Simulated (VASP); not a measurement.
# InAu3 (P-6m2) in VASP: relaxation of volume and atoms at fixed shape with LDA

Aim: the relaxation of volume and atoms at fixed shape of InAu3 with LDA.

Everything below comes from runs of VASP 6.6.1. Logs are shortened: lines on timing, memory, paths and dates and some standing lists are left out, and cuts for length are marked.

## 1. The cell of the first run

It takes space group P-6m2 (No. 187, hexagonal). Conventional cell: a = 3.161 Å, b = 3.161 Å, c = 9.058 Å, α = 90.00°, β = 90.00°, γ = 120.00°. In (site symmetry -6m2) has 6 Au at 2.90 Å and 6 In at 3.16 Å within 3.8 Å. Within 3.8 Å of Au (site symmetry -6m2) lie 12 Au at 2.92 to 3.16 Å. Within 3.8 Å of Au (site symmetry 3m) lie 3 In at 2.90 Å and 9 Au at 2.92 to 3.16 Å.

## 2. Relaxation of volume and atoms at fixed shape, LDA

Input file INCAR:

```
SYSTEM = InAu3
PREC = Accurate
ENCUT = 500
EDIFF = 1E-7
ISMEAR = 1
SIGMA = 0.1
LREAL = .False.
LASPH = .True.
NELM = 120
ALGO = Normal
ISIF = 8
LWAVE = .False.
LCHARG = .False.
GGA = CA
IBRION = 2
NSW = 50
EDIFFG = -0.03
GGA_COMPAT = .False.
NELMIN = 4
```

Input file KPOINTS:

```
Automatic mesh
0
Gamma
  8 8 3
  0 0 0
```

Input file POSCAR:

```
InAu3
1.0
    3.1605900000      0.0000000000      0.0000000000
   -1.5802950000      2.7371512309      0.0000000000
    0.0000000000      0.0000000000      9.0575750000
In Au
1 3
Direct
    0.6666666667      0.3333333333      0.0000000000
    0.6666666667      0.3333333333      0.5000000000
    0.3333333333      0.6666666667      0.2483950000
    0.3333333333      0.6666666667      0.7516050000
```

Potentials or basis: VASP PAW LDA potentials, release 64 (In_d, Au).

Started as:

```
$ cat potpaw_LDA.64/In_d/POTCAR potpaw_LDA.64/Au/POTCAR > POTCAR
$ mpirun -np 1 vasp_std > vasp.out
```

OUTCAR:

```text
SYSTEM = InAu3
   PREC = Accurate
   ENCUT = 500
   EDIFF = 1E-7
   ISMEAR = 1
   LREAL = .False.
   LASPH = .True.
   NELM = 120
   ISIF = 8
   GGA = CA
   IBRION = 2
   NSW = 50
   EDIFFG = -0.03
   NELMIN = 4

 ion  position               nearest neighbor table
   1  0.667  0.333  0.000-   3 2.90   4 2.90   3 2.90   4 2.90   3 2.90   4 2.90
   2  0.667  0.333  0.500-   3 2.92   4 2.92   3 2.92   4 2.92   3 2.92   4 2.92
   3  0.333  0.667  0.248-   1 2.90   1 2.90   1 2.90   2 2.92   2 2.92   2 2.92
   4  0.333  0.667  0.752-   1 2.90   1 2.90   1 2.90   2 2.92   2 2.92   2 2.92

  LATTYP: Found a hexagonal cell.
 ALAT       =     3.1605900000
 C/A-ratio  =     2.8657861349

  Lattice vectors:

 A1 = (   3.1605900000,   0.0000000000,   0.0000000000)
 A2 = (  -1.5802950000,   2.7371512309,   0.0000000000)
 A3 = (   0.0000000000,   0.0000000000,   9.0575750000)

Analysis of symmetry for initial positions (statically):
=====================================================================
 Subroutine PRICEL returns:
 Original cell was already a primitive cell.

 Routine SETGRP: Setting up the symmetry group for a
 hexagonal supercell.

 Subroutine GETGRP returns: Found 12 space group operations
 (whereof 12 operations were pure point group operations)
 out of a pool of 24 trial point group operations.

The static configuration has the point symmetry D_3h.

Analysis of symmetry for dynamics (positions and initial velocities):
=====================================================================
 Subroutine PRICEL returns:
 Original cell was already a primitive cell.

 Routine SETGRP: Setting up the symmetry group for a
 hexagonal supercell.

 Subroutine GETGRP returns: Found 12 space group operations
 (whereof 12 operations were pure point group operations)
 out of a pool of 24 trial point group operations.

The dynamic configuration has the point symmetry D_3h.

 Subroutine INISYM returns: Found 12 space group operations
 (whereof 12 operations are pure point group operations),
 and found     1 'primitive' translations

----------------------------------------------------------------------------------------

                                     Primitive cell

  volume of cell :      78.3572

  direct lattice vectors                    reciprocal lattice vectors
     3.160590000  0.000000000  0.000000000     0.316396622  0.182671675  0.000000000
[... 88 lines left out ...]
   NSW    =     50    number of steps for IOM
   IBRION =      2    ionic relax: 0-MD 1-quasi-New 2-CG
   NFREE  =      1    steps in history (QN), initial steepest desc. (CG)
   ISIF   =      8    stress and relaxation
   ISYM   =      2    0-nonsym 1-usesym 2-fastsym
   POTIM  = 0.5000    time-step for ionic-motion
   TEBEG  =    0.0;   TEEND  =   0.0 temperature during run
   PSTRESS=    0.0 pullay stress
   NELECT =      46.0000    total number of electrons
   NUPDOWN=      -1.0000    fix difference up-down
   EMIN   =  10.00;   EMAX   =-10.00  energy-range for DOS
   EFERMI =   0.00;   METHOD = LEGACY
   ISMEAR =     1;   SIGMA  =   0.10  broadening in eV -4-tet -1-fermi 0-gaus
   EFERMI_NEDOS =   21; number of points for ismear=-14 and -15
   IALGO  =     38    algorithm
   IMIX   =      4    mixing-type and parameters
     AMIX     =   0.40;   BMIX     =  1.00
     AMIX_MAG =   1.60;   BMIX_MAG =  1.00
  volume/ion in A,a.u.               =      19.59       132.20
  Fermi-wavevector in a.u.,A,eV,Ry     =   1.370780  2.590399 25.565867  1.879038
  Thomas-Fermi vector in A             =   2.496536
   LORBIT       =      0    0 simple, 1 ext, 2 COOP (PROOUT), +10 PAW based schemes
   GGA     = CA    functional components
   LHFCALC =     F    Hartree Fock is set to
   AEXX    =    0.0000 exact exchange contribution
   IVDW    =     0    specifies the selected vdW correction
   LEPSILON=     F    determine dielectric tensor
   LRPA    =     F    only Hartree local field effects (RPA)
 conjugate gradient relaxation of ions
 non-spin polarized calculation
 Methfessel and Paxton  Order N= 1 SIGMA  =   0.10
  energy-cutoff  :      500.00
  volume of cell :       78.36
 maximum number of plane-waves:      2010
 NGX is ok and might be reduce to    24

--------------------------------------- Ionic step        1  -------------------------------------------

 number of electron      46.0000002 magnetization

 Free energy of the ion-electron system (eV)
  ---------------------------------------------------
  ext. energy  EPLUGINS =         0.00000000
  ---------------------------------------------------
  free energy    TOTEN  =       -16.36573858 eV

  energy without entropy =      -16.36576712  energy(sigma->0) =      -16.36574809

------------------------ aborting loop because EDIFF is reached ----------------------------------------

  FORCE on cell =-STRESS in cart. coord.  units (eV):
  Direction    XX          YY          ZZ          XY          YZ          ZX
  --------------------------------------------------------------------------------------
  -------------------------------------------------------------------------------------
  Total       -4.7719687     -4.7719687     -5.8968387      0.0000000      0.0000000      0.0000000
  in kB      -97.5729134    -97.5729134   -120.5732413      0.0000000      0.0000000      0.0000000
  external PRESSURE =    -105.2396894 kB  Pullay stress =       0.0000000 kB
[... 25 lines left out ...]
--------------------------------------- Ionic step        2  -------------------------------------------

 number of electron      45.9999997 magnetization

 E-fermi :  11.5365     XC(G=0): -13.2164

 val. band max:       11.3659211504   @ k =   0.1250   0.1250   0.3333
 cond. band min:      11.5453543163   @ k =   0.5000   0.0000   0.0000
 fundamental gap:      0.1794331659
 Fermi energy:        11.5364783140

 k-point     1 :       0.0000    0.0000    0.0000
  band No.  band energies     occupation
      1      -4.2255      2.00000
      2      -4.0605      2.00000
      3      -4.0605      2.00000
      4      -3.5956      2.00000
      5      -3.5956      2.00000
      6      -0.5340      2.00000
[... 816 lines left out ...]
--------------------------------------- Ionic step        8  -------------------------------------------

 number of electron      46.0000005 magnetization

 Free energy of the ion-electron system (eV)
  ---------------------------------------------------
  ext. energy  EPLUGINS =         0.00000000
  ---------------------------------------------------
  free energy    TOTEN  =       -16.62190938 eV

  energy without entropy =      -16.62198816  energy(sigma->0) =      -16.62193564

 E-fermi :   9.7446     XC(G=0): -12.6361

 val. band max:        9.7392412147   @ k =   0.5000   0.0000   0.0000
 cond. band min:       9.7890555630   @ k =   0.3750   0.1250   0.0000
 fundamental gap:      0.0498143483
 Fermi energy:         9.7445571145

 k-point     1 :       0.0000    0.0000    0.0000
  band No.  band energies     occupation
      1      -5.5491      2.00000
      2      -5.4628      2.00000
      3      -5.4628      2.00000
      4      -5.0801      2.00000
      5      -5.0801      2.00000
      6      -1.2414      2.00000
[... 620 lines left out ...]
  FREE ENERGIE OF THE ION-ELECTRON SYSTEM (eV)
  ---------------------------------------------------
  free  energy   TOTEN  =       -16.6219093768 eV

  energy  without entropy=      -16.6219881561  energy(sigma->0) =      -16.62193564

 reached required accuracy - stopping structural energy minimisation
```

CONTCAR:

```text
InAu3
   1.00000000000000
     3.0661019001690839    0.0000000000000000    0.0000000000000000
    -1.5330509500845420    2.6553221360925132    0.0000000000000000
     0.0000000000000000    0.0000000000000000    8.7867923135946100
  In              Au
     1     3
Direct
     0.6666666667000030    0.3333333332999970    0.0000000000000000
     0.6666666667000030    0.3333333332999970    0.5000000000000000
     0.3333333332999970    0.6666666667000030    0.2501951222043595
     0.3333333332999970    0.6666666667000030    0.7498048777956406

  0.00000000E+00  0.00000000E+00  0.00000000E+00
  0.00000000E+00  0.00000000E+00  0.00000000E+00
  0.00000000E+00  0.00000000E+00  0.00000000E+00
  0.00000000E+00  0.00000000E+00  0.00000000E+00
```

Wall time 3.3 min (1 thread of Intel Xeon 8481C, shared host); peak memory 0.2 GiB.

Results:

* Free energy: -16.6219 eV
* Relaxed volume: 17.88 Å³/atom
* Relaxed cell: a = 3.066 Å, b = 3.066 Å, c = 8.787 Å, α = 90.00°, β = 90.00°, γ = 120.00°
* Space group after relaxing (to 0.1 Å): P-6m2 (No. 187)
* Energy gained by relaxing: 64.0 meV/atom
* Ionic steps: 8
* Pressure after relaxing: -0.2 GPa
* Largest force after relaxing: 0.027 eV/Å
* Band gap on the k mesh: zero (bands 23 and 24 overlap by 3.46 eV)

Forces in eV/Å, atoms in the order of the input:
```
In   0.000  0.000  0.000
Au   0.000  0.000  0.000
Au   0.000  0.000  0.027
Au   0.000  0.000 -0.027
```

Step by step:
```
step  energy change (eV)  largest force (eV/Å)  pressure (GPa)  volume (Å³)
   1              0.0000                0.2092          -10.52        78.36
   2              0.1174                0.0900           19.66        64.65
   3             -0.2544                0.1276           -0.25        71.55
   4             -0.2545                0.1251            0.02        71.42
   5             -0.2544                0.1225            0.31        71.28
   6             -0.2554                0.0798           -0.32        71.60
   7             -0.2555                0.0743           -0.41        71.65
   8             -0.2562                0.0269           -0.16        71.54
```

Final structure:
```
In Au
1.0
     3.06610    0.00000    0.00000
    -1.53305    2.65532    0.00000
     0.00000    0.00000    8.78679
In Au
1 3
Direct
  0.66667 0.33333 0.00000
  0.66667 0.33333 0.50000
  0.33333 0.66667 0.25020
  0.33333 0.66667 0.74980
```

Levels at points of the mesh, in eV from the Fermi level:
```tsv
k point	band 21	band 22	band 23	band 24	band 25	band 26
(0.00, 0.00, 0.00)	-3.22	-2.54	-2.54	-1.13	2.52	11.39
(0.50, 0.00, 0.00)	-2.24	-1.50	-0.71	-0.01	1.56	1.81
```

Caveat: spin-orbit coupling is left out, which moves the levels of the heavy elements.

The gap in the log of VASP goes by the Fermi energy; the results here count the filled bands.